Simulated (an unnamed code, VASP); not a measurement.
Two plane-wave programs on Ca

```
CELL_PARAMETERS angstrom
6.03120 0.00000 0.00000
-3.01560 5.22317 0.00000
0.00000 0.00000 3.59996
ATOMIC_POSITIONS crystal
Ca 0.00000 0.00000 0.00000
Ca 0.33333 0.66667 0.50000
Ca 0.66667 0.33333 0.50000
```

Alike in both runs: task single point; functional PBEsol; k mesh 7 × 7 × 10; occupations fermi-dirac, width 0.1 eV; no spin polarisation.

|  | VASP | unnamed code |
| --- | --- | --- |
| version | VASP 6.6.1 | unnamed code |
| potentials or method | VASP PAW PBE potentials, release 64 (Ca_sv) | plane waves (420 eV) with PAW, scalar-relativistic |
| plane-wave cutoff (eV) | 520 | 420 |
| valence electrons in the cell | 30 | 30 |

|  | VASP | unnamed code | unnamed code less VASP |
| --- | --- | --- | --- |
| pressure (GPa) | 1.6 | 1.6 | -0.01 |
| traceless stress, the component that is largest in VASP (GPa) | -0.09 | -0.09 | +0.002 |

VASP's potentials were made for PBE, not for PBEsol, and the unnamed code warns of the same on its side.
